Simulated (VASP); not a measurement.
# MnO2 (P-3m1) in VASP: further runs

Runs on MnO2. Level: PBE. Tasks: single point.

Everything below comes from runs of VASP 6.6.1. Logs are shortened: lines on timing, memory, paths and dates and some standing lists are left out, and cuts for length are marked.

## 1. The cell of the first run

It takes space group P-3m1 (No. 164, trigonal). The conventional cell has a = 2.877 Å, b = 2.877 Å, c = 5.446 Å, α = 90.00°, β = 90.00°, γ = 120.00°. Mn (site symmetry -3m) has 6 O at 1.92 Å within 2.5 Å. O (site symmetry 3m) has 3 Mn at 1.92 Å and 3 O at 2.53 Å within 2.6 Å.

## 2. Single point, PBE, collinear spin, ferromagnetic start

Input file INCAR:

```
PREC     = Accurate       # precision mode
ENCUT    = 600            # plane-wave cutoff, eV
EDIFF    = 1E-6           # SCF threshold, eV
ISMEAR   = 0              # smearing method
SIGMA    = 0.05           # smearing width, eV
LREAL    = False          # projectors in reciprocal space
LASPH    = True           # aspherical terms in the spheres
NELM     = 200            # most SCF steps
ALGO     = Normal         # electronic algorithm
ISIF     = 2              # what is computed and relaxed
LWAVE    = False          # write WAVECAR
LCHARG   = True           # write CHGCAR
ISPIN    = 2              # spin polarisation
MAGMOM   = 0.5 0 0        # initial moments
LORBIT   = 11             # projections on sites
LMAXMIX  = 4              # l up to which the mixer works
GGA      = PE             # functional
LELF     = True           # ELF
LVHAR    = True         
NBANDS   = 24             # bands
GGA_COMPAT= False
```

Input file KPOINTS:

```
regular mesh
0
Gamma
  14 14 6
```

Input file POSCAR:

```
MnO2
1.0
    2.8768068094      0.0000000000      0.0000000000
   -1.4384034047      2.4913877787      0.0000000000
    0.0000000000      0.0000000000      5.4464523635
Mn O
1 2
Direct
    0.0000000000      0.0000000000      0.0000000000
    0.3333333333      0.6666666667      0.1753671606
    0.6666666667      0.3333333333      0.8246328394
```

Potentials or basis: VASP PAW PBE potentials, release 64 (Mn_sv, O).

Launch:

```console
cat potpaw_PBE.64/Mn_sv/POTCAR potpaw_PBE.64/O/POTCAR > POTCAR
mpirun -np 1 vasp_std > vasp.out
```

OUTCAR:

```text
PREC = Accurate
   ENCUT = 600
   EDIFF = 1E-6
   ISMEAR = 0
   LREAL = False
   LASPH = True
   NELM = 200
   ISIF = 2
   ISPIN = 2
   LORBIT = 11
   GGA = PE

 ion  position               nearest neighbor table
   1  0.000  0.000  0.000-   2 1.92   3 1.92   2 1.92   3 1.92   3 1.92   2 1.92
   2  0.333  0.667  0.175-   1 1.92   1 1.92   1 1.92
   3  0.667  0.333  0.825-   1 1.92   1 1.92   1 1.92

  LATTYP: Found a hexagonal cell.
 ALAT       =     2.8768068094
 C/A-ratio  =     1.8932284037

  Lattice vectors:

 A1 = (   2.8768068094,   0.0000000000,   0.0000000000)
 A2 = (  -1.4384034047,   2.4913877787,   0.0000000000)
 A3 = (   0.0000000000,   0.0000000000,   5.4464523635)

Analysis of symmetry for initial positions (statically):
=====================================================================
 Subroutine PRICEL returns:
 Original cell was already a primitive cell.

 Routine SETGRP: Setting up the symmetry group for a
 hexagonal supercell.

 Subroutine GETGRP returns: Found 12 space group operations
 (whereof 12 operations were pure point group operations)
 out of a pool of 24 trial point group operations.

The static configuration has the point symmetry D_3d.

Analysis of symmetry for dynamics (positions and initial velocities):
=====================================================================
 Subroutine PRICEL returns:
 Original cell was already a primitive cell.

 Routine SETGRP: Setting up the symmetry group for a
 hexagonal supercell.

 Subroutine GETGRP returns: Found 12 space group operations
 (whereof 12 operations were pure point group operations)
 out of a pool of 24 trial point group operations.

The dynamic configuration has the point symmetry D_3d.

Analysis of structural, dynamic, and magnetic symmetry:
=====================================================================
 Subroutine PRICEL returns:
 Original cell was already a primitive cell.

 Routine SETGRP: Setting up the symmetry group for a
 hexagonal supercell.

 Subroutine GETGRP returns: Found 12 space group operations
 (whereof 12 operations were pure point group operations)
 out of a pool of 24 trial point group operations.

The overall configuration has the point symmetry D_3d.

 Subroutine INISYM returns: Found 12 space group operations
 (whereof 12 operations are pure point group operations),
 and found     1 'primitive' translations

----------------------------------------------------------------------------------------

                                     Primitive cell

  volume of cell :      39.0360

  direct lattice vectors                    reciprocal lattice vectors
     2.876806809  0.000000000  0.000000000     0.347607631  0.200691359  0.000000000
    -1.438403405  2.491387779  0.000000000     0.000000000  0.401382719  0.000000000
     0.000000000  0.000000000  5.446452363     0.000000000  0.000000000  0.183605755

  length of vectors
     2.876806809  2.876806809  5.446452363     0.401382719  0.401382719  0.183605755

  position of ions in fractional coordinates (direct lattice)
     0.000000000  0.000000000  0.000000000
     0.333333333  0.666666667  0.175367161
     0.666666667  0.333333333  0.824632839

  ion indices of the primitive-cell ions
   primitive index   ion index
                 1           1
                 2           2
                 3           3

----------------------------------------------------------------------------------------

 KPOINTS: regular mesh

Automatic generation of k-mesh.
 Grid dimensions read from file:
 generate k-points for:   14   14    6

 Generating k-lattice:

  Cartesian coordinates                     Fractional coordinates (reciprocal lattice)
     0.024829117  0.014335097  0.000000000     0.071428571  0.000000000  0.000000000
     0.000000000  0.028670194  0.000000000     0.000000000  0.071428571  0.000000000
     0.000000000  0.000000000  0.030600959     0.000000000  0.000000000  0.166666667

  Length of vectors
     0.028670194  0.028670194  0.030600959

  Shift w.r.t. Gamma in fractional coordinates (k-lattice)
     0.000000000  0.000000000  0.000000000

 Subroutine IBZKPT returns following result:
 ===========================================

 Found    128 irreducible k-points:

 Following reciprocal coordinates:
            Coordinates               Weight
  0.000000  0.000000  0.000000      1.000000
  0.071429 -0.000000  0.000000      6.000000
  0.142857 -0.000000  0.000000      6.000000
  0.214286 -0.000000  0.000000      6.000000
  0.285714 -0.000000  0.000000      6.000000
  0.357143 -0.000000  0.000000      6.000000
[... 16 lines left out ...]
  0.285714  0.285714  0.000000      6.000000
  0.357143  0.285714  0.000000      6.000000
 [... further k-points ...]
   k-points           NKPTS =    128   k-points in BZ     NKDIM =    128   number of bands    NBANDS=     24
   number of dos      NEDOS =    301   number of ions     NIONS =      3
   total plane-waves  NPLWV =  27648
   dimension x,y,z NGX =    24 NGY =   24 NGZ =   48
   dimension x,y,z NGXF=    48 NGYF=   48 NGZF=   96
   ions per type =               1   2
   NGX,Y,Z   is equivalent  to a cutoff of  13.87, 13.87, 14.65 a.u.
   NGXF,Y,Z  is equivalent  to a cutoff of  27.74, 27.74, 29.30 a.u.
 SYSTEM =  unknown system
   PREC   = accura    normal or accurate (medium, high low for compatibility)
   ISTART =      0    job   : 0-new  1-cont  2-samecut
   ICHARG =      2    charge: 1-file 2-atom 10-const
   ISPIN  =      2    spin polarized calculation?
   LNONCOLLINEAR =      F non collinear calculations
   LSORBIT =      F    spin-orbit coupling
   LASPH  =      T    aspherical Exc in radial PAW
   ENCUT  =  600.0 eV  44.10 Ry    6.64 a.u.   5.75  5.75 10.88*2*pi/ulx,y,z
   NELM   =    200;   NELMIN=  2; NELMDL= -5     # of ELM steps
   EDIFF  = 0.1E-05   stopping-criterion for ELM
   LREAL  =      F    real-space projection
   EDIFFG = 0.1E-04   stopping-criterion for IOM
   NSW    =      0    number of steps for IOM
   IBRION =     -1    ionic relax: 0-MD 1-quasi-New 2-CG
   NFREE  =      0    steps in history (QN), initial steepest desc. (CG)
   ISIF   =      2    stress and relaxation
   ISYM   =      2    0-nonsym 1-usesym 2-fastsym
   POTIM  = 0.5000    time-step for ionic-motion
   TEBEG  =    0.0;   TEEND  =   0.0 temperature during run
   PSTRESS=    0.0 pullay stress
   NELECT =      27.0000    total number of electrons
   NUPDOWN=      -1.0000    fix difference up-down
   EMIN   =  10.00;   EMAX   =-10.00  energy-range for DOS
   EFERMI =   0.00;   METHOD = LEGACY
   ISMEAR =     0;   SIGMA  =   0.05  broadening in eV -4-tet -1-fermi 0-gaus
   EFERMI_NEDOS =   21; number of points for ismear=-14 and -15
   IALGO  =     38    algorithm
   IMIX   =      4    mixing-type and parameters
     AMIX     =   0.40;   BMIX     =  1.00
     AMIX_MAG =   1.60;   BMIX_MAG =  1.00
  volume/ion in A,a.u.               =      13.01        87.81
  Fermi-wavevector in a.u.,A,eV,Ry     =   1.447796  2.735939 28.519370  2.096115
  Thomas-Fermi vector in A             =   2.565710
   LORBIT       =     11    0 simple, 1 ext, 2 COOP (PROOUT), +10 PAW based schemes
   GGA     = PE    functional components
   LHFCALC =     F    Hartree Fock is set to
   AEXX    =    0.0000 exact exchange contribution
   IVDW    =     0    specifies the selected vdW correction
   LEPSILON=     F    determine dielectric tensor
   LRPA    =     F    only Hartree local field effects (RPA)
 spin polarized calculation
 Gauss-broadening in eV      SIGMA  =   0.05
  energy-cutoff  :      600.00
  volume of cell :       39.04
 maximum number of plane-waves:      1320
 NGX is ok and might be reduce to    24
   NGX = 11   NGY = 11   NGZ = 21

 number of electron      27.0000000 magnetization       2.9995631

 Free energy of the ion-electron system (eV)
  ---------------------------------------------------
  ext. energy  EPLUGINS =         0.00000000
  ---------------------------------------------------
  free energy    TOTEN  =       -24.04398488 eV

  energy without entropy =      -24.04398488  energy(sigma->0) =      -24.04398488

 E-fermi :   2.6741     XC(G=0):  -9.5605

 val. band max:        2.2806722281   @ k =   0.0714   0.0714   0.5000
 cond. band min:       3.2948067789   @ k =   0.0000   0.0000   0.3333
 fundamental gap:      1.0141345508
 Fermi energy:         2.6740895244

 spin component 1

 k-point     1 :       0.0000    0.0000    0.0000
  band No.  band energies     occupation
      1     -79.2086      1.00000
      2     -47.8505      1.00000
      3     -47.8437      1.00000
      4     -47.8437      1.00000
      5     -17.0160      1.00000
      6     -14.9037      1.00000
[... 16 lines left out ...]
     23      21.8175      0.00000
     24      24.5931      0.00000
[... 598 lines left out ...]
      2     -47.9569      1.00000
      3     -47.9339      1.00000
      4     -47.8229      1.00000
      5     -15.3265      1.00000
      6     -15.3229      1.00000
[... 16 lines left out ...]
     23      18.5391      0.00000
     24      19.1002      0.00000

 [... further k-points ...]

 spin component 2

 k-point     1 :       0.0000    0.0000    0.0000
  band No.  band energies     occupation
      1     -75.9947      1.00000
      2     -44.7591      1.00000
      3     -44.7591      1.00000
      4     -44.5874      1.00000
      5     -16.8727      1.00000
      6     -14.8088      1.00000
[... 16 lines left out ...]
     23      22.6128      0.00000
     24      25.3754      0.00000
[... 598 lines left out ...]
      2     -44.8932      1.00000
      3     -44.8657      1.00000
      4     -44.5521      1.00000
      5     -15.2112      1.00000
      6     -15.2100      1.00000
[... 16 lines left out ...]
     23      18.9706      0.00000
     24      19.6437      0.00000

 [... further k-points ...]

------------------------ aborting loop because EDIFF is reached ----------------------------------------

  FORCE on cell =-STRESS in cart. coord.  units (eV):
  Direction    XX          YY          ZZ          XY          YZ          ZX
  --------------------------------------------------------------------------------------
  -------------------------------------------------------------------------------------
  Total       -0.2302603     -0.2302603     -0.2635009      0.0000000      0.0000000      0.0000000
  in kB       -9.4506980     -9.4506980    -10.8150109      0.0000000      0.0000000      0.0000000
  external PRESSURE =      -9.9054689 kB  Pullay stress =       0.0000000 kB

 VOLUME and BASIS-vectors are now :
 -----------------------------------------------------------------------------
  energy-cutoff  :      600.00
  volume of cell :       39.04
      direct lattice vectors                 reciprocal lattice vectors
     2.876806809  0.000000000  0.000000000     0.347607631  0.200691359  0.000000000
    -1.438403405  2.491387779  0.000000000     0.000000000  0.401382719  0.000000000
     0.000000000  0.000000000  5.446452363     0.000000000  0.000000000  0.183605755

 POSITION                                       TOTAL-FORCE (eV/Angst)
 -----------------------------------------------------------------------------------
      0.00000      0.00000      0.00000        -0.000000      0.000000      0.000000
     -0.00000      1.66093      0.95513        -0.000000      0.000000     -0.013158
      1.43840      0.83046      4.49132         0.000000      0.000000      0.013158
 -----------------------------------------------------------------------------------
    total drift:                                0.000000      0.000000     -0.000000

  FREE ENERGIE OF THE ION-ELECTRON SYSTEM (eV)
  ---------------------------------------------------
  free  energy   TOTEN  =       -24.0439848832 eV

  energy  without entropy=      -24.0439848832  energy(sigma->0) =      -24.04398488

 total charge

# of ion       s       p       d       tot
------------------------------------------
    1        2.199   6.105   4.442  12.746
    2        1.578   3.410   0.000   4.988
    3        1.578   3.410   0.000   4.988
--------------------------------------------------
tot          5.354  12.925   4.442  22.722

 magnetization (x)

# of ion       s       p       d       tot
------------------------------------------
    1        0.024   0.017   2.698   2.739
    2        0.004   0.031   0.000   0.035
    3        0.004   0.031   0.000   0.035
--------------------------------------------------
tot          0.031   0.080   2.698   2.809
```

Run time: 2.4 min. Hardware: 1 thread of Intel Xeon 6975P-C (Granite Rapids), shared host; peak memory 0.34 GiB.

Results:

```
Free energy                                           : -24.0440 eV
Pressure                                              : -1.0 GPa
Largest force                                         : 0.013 eV/Å
Band gap on the k mesh                                : 1.01 eV (least direct gap 1.07 eV)
Net moment                                            : 3.00 μB per cell
Site moments                                          : Mn +2.74; O +0.04 μB
Valence electrons inside the program's atomic spheres : Mn 12.75; O 4.99
```

Forces in eV/Å, atoms in the order of the input:
```
Mn   0.000  0.000  0.000
O    0.000  0.000 -0.013
O    0.000  0.000  0.013
```

Stress tensor (GPa, compression positive):
```
-0.95  0.00  0.00
 0.00 -0.95  0.00
 0.00  0.00 -1.08
```

Caveat: a cell with one magnetic atom can't hold antiferromagnetic order, which such compounds often take.

## 3. Single point, PBE, collinear spin, ferromagnetic start (12.75 Å³/atom)

This run uses another cell than the first one, of 12.75 Å³/atom.

Input file INCAR:

```
PREC = Accurate
ENCUT = 600
EDIFF = 1E-6
ISMEAR = 0
SIGMA = 0.05
LREAL = False
LASPH = True
NELM = 200
ALGO = Normal
ISIF = 2
LWAVE = False
LCHARG = True
ISPIN = 2
MAGMOM = 2.77 0 0
LORBIT = 11
LMAXMIX = 4
GGA = PE
LELF = True
LVHAR = True
NBANDS = 24
GGA_COMPAT = False
```

KPOINTS is that of step 2.

Input file POSCAR:

```
MnO2
1.0
    2.8750079695      0.0000000000      0.0000000000
   -1.4375039848      2.4898299377      0.0000000000
    0.0000000000      0.0000000000      5.3442045870
Mn O
1 2
Direct
    0.0000000000      0.0000000000      0.0000000000
    0.3333333333      0.6666666667      0.1787756417
    0.6666666667      0.3333333333      0.8212243583
```

Potentials or basis: VASP PAW PBE potentials, release 64 (Mn_sv, O).

Launch:

```console
cat potpaw_PBE.64/Mn_sv/POTCAR potpaw_PBE.64/O/POTCAR > POTCAR
mpirun -np 1 vasp_std > vasp.out
```

It took 2.1 min on 1 thread of Intel Xeon 6975P-C (Granite Rapids), shared host; peak memory 0.34 GiB.

Results (log left out):

| Quantity | Value |
| --- | --- |
| Free energy | -24.0437 eV |
| Pressure | -0.9 GPa |
| Largest force | 0.006 eV/Å |
| Band gap on the k mesh | 1.00 eV (least direct gap 1.06 eV) |
| Net moment | 3.00 μB per cell |
| Site moments | Mn +2.74; O +0.04 μB |
| Valence electrons inside the program's atomic spheres | Mn 12.75; O 4.99 |

Forces in eV/Å, atoms in the order of the input:
```
Mn   0.000  0.000  0.000
O    0.000  0.000 -0.006
O    0.000  0.000  0.006
```

Stress tensor (GPa, compression positive):
```
-0.78  0.00  0.00
 0.00 -0.78  0.00
 0.00  0.00 -1.09
```

Levels at points of the mesh, in eV from the valence-band top:
Spin up:
```csv
k point,band 13,band 14,band 15,band 16,band 17,band 18
"(0.00, 0.00, 0.00)",-1.27,-1.27,-0.20,2.97,2.97,6.71
"(0.50, 0.00, 0.00)",-1.74,-1.66,-0.91,2.23,2.83,11.54
"(0.00, 0.00, 0.50)",-1.28,-1.28,-0.05,2.98,2.98,8.36
"(0.50, 0.00, 0.50)",-1.74,-1.67,-0.95,2.23,2.81,11.06
```
Spin down:
```
           k point  band 8  band 9  band 10  band 11  band 12  band 13  band 14  band 15  band 16  band 17
(0.00, 0.00, 0.00)   -4.81   -4.81    -1.25    -1.22    -1.22     1.00     1.00     2.58     4.27     4.27
(0.50, 0.00, 0.00)   -4.23   -4.04    -2.89    -2.62    -1.85     1.29     1.75     2.04     3.72     4.17
(0.00, 0.00, 0.50)   -4.81   -4.63    -1.78    -1.23    -1.23     1.00     1.00     2.65     4.27     4.27
(0.50, 0.00, 0.50)   -4.32   -4.05    -2.86    -2.61    -1.67     1.27     1.75     2.04     3.70     4.16
```

Caveat: a cell with one magnetic atom can't hold antiferromagnetic order, which such compounds often take.

[end of part 1 of 2]
